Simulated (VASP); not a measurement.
# Pb (P6_3/mmc) in VASP: notebook

Runs on Pb. Level: r2SCAN. Tasks: single point.

Everything below comes from runs of VASP 6.6.1. Logs are shortened: lines on timing, memory, paths and dates and some standing lists are left out, and cuts for length are marked.

**1. The cell of the first run**

It takes space group P6_3/mmc (No. 194, hexagonal). The conventional cell has a = 4.912 Å, b = 4.912 Å, c = 8.060 Å, α = 90.00°, β = 90.00°, γ = 120.00°. Within 4.0 Å of Pb (site symmetry 3m) lie 4 Pb at 3.01 to 3.03 Å.

This isn't the form of Pb at room conditions, which is fcc.

**2. Single point, r2SCAN**

POSCAR

```
Pb
1.0
    4.9116119366      0.0000000000      0.0000000000
   -2.4558059683      4.2535807106      0.0000000000
    0.0000000000      0.0000000000      8.0595981539
Pb
4
Direct
    0.3333333333      0.6666666667      0.0622400449
    0.6666666667      0.3333333333      0.5622400449
    0.3333333333      0.6666666667      0.4377599551
    0.6666666667      0.3333333333      0.9377599551
```

INCAR.step1

```
PREC = Accurate
ENCUT = 520
ISMEAR = 0
SIGMA = 0.1
LREAL = False
LASPH = True
NELM = 60
NBANDS = 36
GGA = PE
ALGO = Normal
EDIFF = 1E-4
LWAVE = True
LCHARG = False
```

INCAR.step2

```
PREC = Accurate
ENCUT = 520
EDIFF = 1E-6
ISMEAR = 0
SIGMA = 0.1
LREAL = False
LASPH = True
NELM = 60
ALGO = Normal
ISIF = 2
LWAVE = False
LCHARG = True
METAGGA = R2SCAN
LMIXTAU = True
LELF = True
LVHAR = True
NBANDS = 36
ISTART = 1
```

KPOINTS

```
regular mesh
0
Gamma
  12 12 6
```

Potentials or basis: VASP PAW PBE potentials, release 64 (Pb_d).

On the command line:

```console
cat potpaw_PBE.64/Pb_d/POTCAR > POTCAR
cp INCAR.step1 INCAR
mpirun -np 1 vasp_std > vasp.out
cp INCAR.step2 INCAR
mpirun -np 1 vasp_std > vasp.out
```

OUTCAR:

```text
PREC = Accurate
   ENCUT = 520
   EDIFF = 1E-6
   ISMEAR = 0
   LREAL = False
   LASPH = True
   NELM = 60
   ISIF = 2
   METAGGA = R2SCAN
   ISTART = 1

 ion  position               nearest neighbor table
   1  0.333  0.667  0.062-   4 3.01   4 3.01   4 3.01   3 3.03
   2  0.667  0.333  0.562-   3 3.01   3 3.01   3 3.01   4 3.03
   3  0.333  0.667  0.438-   2 3.01   2 3.01   2 3.01   1 3.03
   4  0.667  0.333  0.938-   1 3.01   1 3.01   1 3.01   2 3.03

  LATTYP: Found a hexagonal cell.
 ALAT       =     4.9116119366
 C/A-ratio  =     1.6409273082

  Lattice vectors:

 A1 = (   4.9116119366,   0.0000000000,   0.0000000000)
 A2 = (  -2.4558059683,   4.2535807106,   0.0000000000)
 A3 = (   0.0000000000,   0.0000000000,   8.0595981539)

Analysis of symmetry for initial positions (statically):
=====================================================================
 Subroutine PRICEL returns:
 Original cell was already a primitive cell.

 Routine SETGRP: Setting up the symmetry group for a
 hexagonal supercell.

 Subroutine GETGRP returns: Found 24 space group operations
 (whereof 12 operations were pure point group operations)
 out of a pool of 24 trial point group operations.

The static configuration has the point symmetry D_3d.
 The point group associated with its full space group is D_6h.

Analysis of symmetry for dynamics (positions and initial velocities):
=====================================================================
 Subroutine PRICEL returns:
 Original cell was already a primitive cell.

 Routine SETGRP: Setting up the symmetry group for a
 hexagonal supercell.

 Subroutine GETGRP returns: Found 24 space group operations
 (whereof 12 operations were pure point group operations)
 out of a pool of 24 trial point group operations.

The dynamic configuration has the point symmetry D_3d.
 The point group associated with its full space group is D_6h.

 Subroutine INISYM returns: Found 24 space group operations
 (whereof 12 operations are pure point group operations),
 and found     1 'primitive' translations

----------------------------------------------------------------------------------------

                                     Primitive cell

  volume of cell :     168.3806

  direct lattice vectors                    reciprocal lattice vectors
     4.911611937  0.000000000  0.000000000     0.203599147  0.117548022  0.000000000
    -2.455805968  4.253580711  0.000000000     0.000000000  0.235096044  0.000000000
     0.000000000  0.000000000  8.059598154     0.000000000  0.000000000  0.124075665

  length of vectors
     4.911611937  4.911611937  8.059598154     0.235096044  0.235096044  0.124075665

  position of ions in fractional coordinates (direct lattice)
     0.333333333  0.666666667  0.062240045
     0.666666667  0.333333333  0.562240045
     0.333333333  0.666666667  0.437759955
     0.666666667  0.333333333  0.937759955

  ion indices of the primitive-cell ions
   primitive index   ion index
                 1           1
                 2           2
                 3           3
                 4           4

----------------------------------------------------------------------------------------

 KPOINTS: regular mesh

Automatic generation of k-mesh.
 Grid dimensions read from file:
 generate k-points for:   12   12    6

 Generating k-lattice:

  Cartesian coordinates                     Fractional coordinates (reciprocal lattice)
     0.016966596  0.009795669  0.000000000     0.083333333  0.000000000  0.000000000
     0.000000000  0.019591337  0.000000000     0.000000000  0.083333333  0.000000000
     0.000000000  0.000000000  0.020679277     0.000000000  0.000000000  0.166666667

  Length of vectors
     0.019591337  0.019591337  0.020679277

  Shift w.r.t. Gamma in fractional coordinates (k-lattice)
     0.000000000  0.000000000  0.000000000

 Subroutine IBZKPT returns following result:
 ===========================================

 Found     76 irreducible k-points:

 Following reciprocal coordinates:
            Coordinates               Weight
  0.000000  0.000000  0.000000      1.000000
  0.083333  0.000000  0.000000      6.000000
  0.166667 -0.000000  0.000000      6.000000
  0.250000  0.000000  0.000000      6.000000
  0.333333  0.000000  0.000000      6.000000
  0.416667  0.000000  0.000000      6.000000
[... 16 lines left out ...]
  0.250000  0.000000  0.166667     12.000000
  0.333333  0.000000  0.166667     12.000000
 [... further k-points ...]
   k-points           NKPTS =     76   k-points in BZ     NKDIM =     76   number of bands    NBANDS=     36
   number of dos      NEDOS =    301   number of ions     NIONS =      4
   total plane-waves  NPLWV =  96000
   dimension x,y,z NGX =    40 NGY =   40 NGZ =   60
   dimension x,y,z NGXF=    80 NGYF=   80 NGZF=  120
   ions per type =               4
   NGX,Y,Z   is equivalent  to a cutoff of  13.54, 13.54, 12.38 a.u.
   NGXF,Y,Z  is equivalent  to a cutoff of  27.08, 27.08, 24.75 a.u.
 SYSTEM =  unknown system
   PREC   = accura    normal or accurate (medium, high low for compatibility)
   ISTART =      1    job   : 0-new  1-cont  2-samecut
   ICHARG =      0    charge: 1-file 2-atom 10-const
   ISPIN  =      1    spin polarized calculation?
   LNONCOLLINEAR =      F non collinear calculations
   LSORBIT =      F    spin-orbit coupling
   LASPH  =      T    aspherical Exc in radial PAW
   ENCUT  =  520.0 eV  38.22 Ry    6.18 a.u.   9.13  9.13 14.99*2*pi/ulx,y,z
   NELM   =     60;   NELMIN=  2; NELMDL=  0     # of ELM steps
   EDIFF  = 0.1E-05   stopping-criterion for ELM
   LREAL  =      F    real-space projection
   EDIFFG = 0.1E-04   stopping-criterion for IOM
   NSW    =      0    number of steps for IOM
   IBRION =     -1    ionic relax: 0-MD 1-quasi-New 2-CG
   NFREE  =      0    steps in history (QN), initial steepest desc. (CG)
   ISIF   =      2    stress and relaxation
   ISYM   =      2    0-nonsym 1-usesym 2-fastsym
   POTIM  = 0.5000    time-step for ionic-motion
   TEBEG  =    0.0;   TEEND  =   0.0 temperature during run
   PSTRESS=    0.0 pullay stress
   NELECT =      56.0000    total number of electrons
   NUPDOWN=      -1.0000    fix difference up-down
   EMIN   =  10.00;   EMAX   =-10.00  energy-range for DOS
   EFERMI =   0.00;   METHOD = LEGACY
   ISMEAR =     0;   SIGMA  =   0.10  broadening in eV -4-tet -1-fermi 0-gaus
   EFERMI_NEDOS =   21; number of points for ismear=-14 and -15
   IALGO  =     38    algorithm
   IMIX   =      4    mixing-type and parameters
     AMIX     =   0.40;   BMIX     =  1.00
     AMIX_MAG =   1.60;   BMIX_MAG =  1.00
  volume/ion in A,a.u.               =      42.10       284.07
  Fermi-wavevector in a.u.,A,eV,Ry     =   1.134245  2.143412 17.504049  1.286511
  Thomas-Fermi vector in A             =   2.270949
   LORBIT       =      0    0 simple, 1 ext, 2 COOP (PROOUT), +10 PAW based schemes
   METAGGA = R2SCAN    functional components
   LHFCALC =     F    Hartree Fock is set to
   AEXX    =    0.0000 exact exchange contribution
   IVDW    =     0    specifies the selected vdW correction
   LEPSILON=     F    determine dielectric tensor
   LRPA    =     F    only Hartree local field effects (RPA)
 non-spin polarized calculation
 Gauss-broadening in eV      SIGMA  =   0.10
  energy-cutoff  :      520.00
  volume of cell :      168.38
 maximum number of plane-waves:      4566
 NGX is ok and might be reduce to    40
   NGX = 19   NGY = 19   NGZ = 29

 number of electron      55.9999992 magnetization

 Free energy of the ion-electron system (eV)
  ---------------------------------------------------
  ext. energy  EPLUGINS =         0.00000000
  ---------------------------------------------------
  free energy    TOTEN  =      -224.24595858 eV

  energy without entropy =     -224.24105998  energy(sigma->0) =     -224.24350928

 E-fermi :   3.9339     XC(G=0):  -8.8898

 val. band max:        3.9242230151   @ k =   0.1667  -0.0000   0.0000
 cond. band min:       3.9603983389   @ k =   0.0833   0.0833   0.0000
 fundamental gap:      0.0361753238
 Fermi energy:         3.9338500120

 k-point     1 :       0.0000    0.0000    0.0000
  band No.  band energies     occupation
      1     -13.8845      2.00000
      2     -13.8845      2.00000
      3     -13.8121      2.00000
      4     -13.8116      2.00000
      5     -13.8116      2.00000
      6     -13.7871      2.00000
[... 28 lines left out ...]
     35       8.0349      0.00000
     36       8.2377      0.00000

 k-point     2 :       0.0833    0.0000    0.0000
  band No.  band energies     occupation
      1     -13.8936      2.00000
      2     -13.8878      2.00000
      3     -13.8204      2.00000
      4     -13.8169      2.00000
      5     -13.8124      2.00000
      6     -13.7760      2.00000
[... 28 lines left out ...]
     35       8.2511      0.00000
     36       8.6366      0.00000

 k-point     3 :       0.1667   -0.0000    0.0000
  band No.  band energies     occupation
      1     -13.9092      2.00000
      2     -13.8946      2.00000
      3     -13.8367      2.00000
      4     -13.8287      2.00000
      5     -13.8125      2.00000
      6     -13.7583      2.00000
[... 28 lines left out ...]
     35       8.8147      0.00000
     36       9.3810      0.00000

 k-point     4 :       0.2500    0.0000    0.0000
  band No.  band energies     occupation
      1     -13.9200      2.00000
      2     -13.9010      2.00000
      3     -13.8544      2.00000
      4     -13.8409      2.00000
      5     -13.8080      2.00000
      6     -13.7447      2.00000
[... 28 lines left out ...]
     35       9.2019      0.00000
     36       9.5700      0.00000

 k-point     5 :       0.3333    0.0000    0.0000
  band No.  band energies     occupation
      1     -13.9228      2.00000
      2     -13.9050      2.00000
      3     -13.8716      2.00000
      4     -13.8503      2.00000
      5     -13.7973      2.00000
      6     -13.7359      2.00000
[... 655 lines left out ...]
 k-point    22 :       0.1667   -0.0000    0.1667
  band No.  band energies     occupation
      1     -13.9042      2.00000
      2     -13.8911      2.00000
      3     -13.8350      2.00000
      4     -13.8343      2.00000
      5     -13.8182      2.00000
      6     -13.7610      2.00000
[... 28 lines left out ...]
     35       8.6717      0.00000
     36       9.5730      0.00000

 k-point    23 :       0.2500    0.0000    0.1667
  band No.  band energies     occupation
      1     -13.9142      2.00000
      2     -13.8977      2.00000
      3     -13.8506      2.00000
      4     -13.8462      2.00000
      5     -13.8136      2.00000
      6     -13.7474      2.00000
[... 28 lines left out ...]
     35       9.4022      0.00000
     36       9.4161      0.00000

 k-point    24 :       0.3333    0.0000    0.1667
  band No.  band energies     occupation
      1     -13.9166      2.00000
      2     -13.9020      2.00000
      3     -13.8666      2.00000
      4     -13.8549      2.00000
      5     -13.8026      2.00000
      6     -13.7381      2.00000
[... 28 lines left out ...]
     35       9.5066      0.00000
     36      10.1519      0.00000

 [... further k-points ...]

------------------------ aborting loop because EDIFF is reached ----------------------------------------

  FORCE on cell =-STRESS in cart. coord.  units (eV):
  Direction    XX          YY          ZZ          XY          YZ          ZX
  --------------------------------------------------------------------------------------
  -------------------------------------------------------------------------------------
  Total       -0.1238154     -0.1238154     -0.1161099      0.0000000     -0.0000000      0.0000000
  in kB       -1.1781298     -1.1781298     -1.1048107      0.0000000     -0.0000000      0.0000000
  external PRESSURE =      -1.1536901 kB  Pullay stress =       0.0000000 kB

 VOLUME and BASIS-vectors are now :
 -----------------------------------------------------------------------------
  energy-cutoff  :      520.00
  volume of cell :      168.38
      direct lattice vectors                 reciprocal lattice vectors
     4.911611937  0.000000000  0.000000000     0.203599147  0.117548022  0.000000000
    -2.455805968  4.253580711  0.000000000     0.000000000  0.235096044  0.000000000
     0.000000000  0.000000000  8.059598154     0.000000000  0.000000000  0.124075665

 POSITION                                       TOTAL-FORCE (eV/Angst)
 -----------------------------------------------------------------------------------
     -0.00000      2.83572      0.50163        -0.000000      0.000000     -0.000177
      2.45581      1.41786      4.53143         0.000000      0.000000     -0.000177
     -0.00000      2.83572      3.52817        -0.000000     -0.000000      0.000177
      2.45581      1.41786      7.55797         0.000000      0.000000      0.000177
 -----------------------------------------------------------------------------------
    total drift:                               -0.000000     -0.000000      0.000000

  FREE ENERGIE OF THE ION-ELECTRON SYSTEM (eV)
  ---------------------------------------------------
  free  energy   TOTEN  =      -224.2459585846 eV

  energy  without entropy=     -224.2410599776  energy(sigma->0) =     -224.24350928
```

It took 26 min on 1 thread of Intel Xeon 8259CL, shared host; peak memory 0.55 GiB.

Results:

```yaml
Free_energy: -224.2460 eV
Pressure: -0.1 GPa
Band_gap_on_the_k_mesh: zero (bands 28 and 29 overlap by 0.62 eV)
```

Levels at points of the mesh, in eV from the Fermi level:
```tsv
k point	band 25	band 26	band 27	band 28	band 29	band 30	band 31	band 32
(0.00, 0.00, 0.00)	-1.05	-0.84	-0.84	0.27	0.39	0.39	2.38	2.38
(0.50, 0.00, 0.00)	-3.01	-2.02	-1.61	-0.82	0.50	0.66	3.48	3.69
(0.00, 0.00, 0.50)	-0.36	-0.36	-0.34	-0.34	-0.34	-0.34	3.26	3.26
(0.50, 0.00, 0.50)	-1.73	-1.73	-1.52	-1.52	0.18	0.18	2.32	2.32
```

Caveat: the PAW data sets were made with another functional, which shifts forces and pressure a little; spin-orbit coupling is left out, which moves the levels of the heavy elements.

**3. Single point, r2SCAN**

This run uses another cell than the first one, of 34.93 Å³/atom.

POSCAR

```
Pb
1.0
    4.6023630652      0.0000000000      0.0000000000
   -2.3011815326      3.9857633319      0.0000000000
    0.0000000000      0.0000000000      7.6169248108
Pb
4
Direct
    0.3333333333      0.6666666667      0.0630908785
    0.6666666667      0.3333333333      0.5630908785
    0.3333333333      0.6666666667      0.4369091215
    0.6666666667      0.3333333333      0.9369091215
```

INCAR.step1

```
SYSTEM = Pb
ALGO = Normal
EDIFF = 1E-5
ENCUT = 550
GGA = PE
GGA_COMPAT = .False.
ISMEAR = 0
LASPH = .True.
LCHARG = .False.
LREAL = .False.
LWAVE = .True.
NBANDS = 36
NELM = 120
PREC = Accurate
SIGMA = 0.1
```

INCAR.step2

```
SYSTEM = Pb
ALGO = Normal
EDIFF = 1E-6
ENCUT = 550
GGA_COMPAT = .False.
ISIF = 2
ISMEAR = 0
ISTART = 1
LASPH = .True.
LCHARG = .False.
LMIXTAU = .True.
LREAL = .False.
LWAVE = .False.
METAGGA = R2SCAN
NBANDS = 36
NELM = 120
PREC = Accurate
SIGMA = 0.1
```

KPOINTS

```
k-points
0
Gamma
  6 6 4
  0 0 0
```

Potentials or basis: VASP PAW PBE potentials, release 64 (Pb_d).

On the command line:

```console
cat potpaw_PBE.64/Pb_d/POTCAR > POTCAR
cp INCAR.step1 INCAR
mpirun -np 1 vasp_std > vasp.out
cp INCAR.step2 INCAR
mpirun -np 1 vasp_std > vasp.out
```

Wall time 7.9 min (1 thread of Oxide Virtual Turin-like, shared host); peak memory 0.29 GiB.

Results (log left out):

```
Free energy            : -223.5946 eV
Pressure               : 8.5 GPa
Largest force          : 0.049 eV/Å
Band gap on the k mesh : zero (bands 28 and 29 overlap by 0.48 eV)
```

Forces on the atoms (eV/Å):
```
Pb   0.000  0.000  0.049
Pb   0.000  0.000  0.049
Pb   0.000  0.000 -0.049
Pb   0.000  0.000 -0.049
```

Stress tensor (GPa, compression positive):
```
8.83 0.00 0.00
0.00 8.83 0.00
0.00 0.00 7.89
```

Levels at points of the mesh, in eV from the Fermi level:
| k point | band 26 | band 27 | band 28 | band 29 | band 30 | band 31 |
| --- | --- | --- | --- | --- | --- | --- |
| (0.00, 0.00, 0.00) | -1.05 | -0.90 | 0.27 | 0.53 | 0.53 | 2.47 |
| (0.50, 0.00, 0.00) | -2.59 | -2.16 | -1.07 | 0.63 | 0.75 | 3.59 |
| (0.00, 0.00, 0.50) | -0.43 | -0.43 | -0.43 | -0.20 | -0.20 | 3.53 |
| (0.50, 0.00, 0.50) | -2.22 | -1.95 | -1.95 | 0.21 | 0.21 | 2.35 |

Caveat: the cell stands under pressure; the PAW data sets were made with another functional, which shifts forces and pressure a little; spin-orbit coupling is left out, which moves the levels of the heavy elements.

**4. Single point, r2SCAN**

This run uses another cell than the first one, of 41.45 Å³/atom.

POSCAR

```
Pb
1.0
    4.8892607167      0.0000000000      0.0000000000
   -2.4446303584      4.2342239864      0.0000000000
    0.0000000000      0.0000000000      8.0092349456
Pb
4
Direct
    0.3333333333      0.6666666667      0.0621305997
    0.6666666667      0.3333333333      0.5621305997
    0.3333333333      0.6666666667      0.4378694003
    0.6666666667      0.3333333333      0.9378694003
```

INCAR.step1

```
  ALGO = Normal
  EDIFF = 1E-5
  ENCUT = 550
  GGA = PE
  GGA_COMPAT = F
  ISMEAR = 0
  LASPH = T
  LCHARG = F
  LREAL = F
  LWAVE = T
  NBANDS = 36
  NELM = 120
  PREC = Accurate
  SIGMA = 0.1
```

INCAR.step2

```
  ALGO = Normal
  EDIFF = 1E-6
  ENCUT = 550
  GGA_COMPAT = F
  ISIF = 2
  ISMEAR = 0
  ISTART = 1
  LASPH = T
  LCHARG = F
  LMIXTAU = T
  LREAL = F
  LWAVE = F
  METAGGA = R2SCAN
  NBANDS = 36
  NELM = 120
  PREC = Accurate
  SIGMA = 0.1
```

KPOINTS

```
k-points
0
Gamma
  6 6 4
```

On the command line:

```console
cat potpaw_PBE.64/Pb_d/POTCAR > POTCAR
cp INCAR.step1 INCAR
mpirun -np 1 vasp_std > vasp.out
cp INCAR.step2 INCAR
mpirun -np 1 vasp_std > vasp.out
```

It took 10 min on 1 thread of Oxide Virtual Turin-like, shared host; peak memory 0.36 GiB.

It converged, with:

| Property | Result |
| --- | --- |
| Free energy | -224.2311 eV |
| Pressure | 0.4 GPa |
| Largest force | 0.003 eV/Å |
| Band gap on the k mesh | zero (bands 28 and 29 overlap by 0.64 eV) |

Forces in eV/Å, atoms in the order of the input:
```
Pb   0.000  0.000  0.003
Pb   0.000  0.000  0.003
Pb   0.000  0.000 -0.003
Pb   0.000  0.000 -0.003
```

Levels at points of the mesh, in eV from the Fermi level:
| k point | band 25 | band 26 | band 27 | band 28 | band 29 | band 30 | band 31 | band 32 |
| --- | --- | --- | --- | --- | --- | --- | --- | --- |
| (0.00, 0.00, 0.00) | -1.04 | -0.83 | -0.83 | 0.31 | 0.43 | 0.43 | 2.41 | 2.41 |
| (0.50, 0.00, 0.00) | -3.04 | -2.04 | -1.62 | -0.81 | 0.56 | 0.67 | 3.54 | 3.75 |
| (0.00, 0.00, 0.50) | -0.34 | -0.34 | -0.33 | -0.33 | -0.33 | -0.33 | 3.30 | 3.30 |
| (0.50, 0.00, 0.50) | -1.73 | -1.73 | -1.53 | -1.53 | 0.21 | 0.21 | 2.35 | 2.35 |

Caveat: the PAW data sets were made with another functional, which shifts forces and pressure a little; spin-orbit coupling is left out, which moves the levels of the heavy elements.

**5. Summary**

| cell | k mesh | cutoff (eV) | gap on the mesh (eV) | pressure (GPa) |
| --- | --- | --- | --- | --- |
| a = 4.912, b = 4.912, c = 8.060 Å, angles 90.0, 90.0, 120.0°, 4 atoms, atomic positions A | 12 × 12 × 6 | 520 | none | -0.1 |
| a = 4.602, b = 4.602, c = 7.617 Å, angles 90.0, 90.0, 120.0°, 4 atoms, atomic positions B | 6 × 6 × 4 | 550 | none | 8.5 |
| a = 4.889, b = 4.889, c = 8.009 Å, angles 90.0, 90.0, 120.0°, 4 atoms, atomic positions C | 6 × 6 × 4 | 550 | none | 0.4 |

Alike in all rows: task single point; level r2SCAN; potentials or basis VASP PAW PBE potentials, release 64 (Pb_d); no spin polarisation; smearing gaussian 0.1 eV.

Caveats: the PAW data sets were made with another functional, which shifts forces and pressure a little; spin-orbit coupling is left out, which moves the levels of the heavy elements; the cell stands under pressure (at least some runs).

Total energies depend on the potentials used, so only differences within one code and one set of settings carry meaning.

The gap in the log of VASP goes by the Fermi energy; the results here count the filled bands.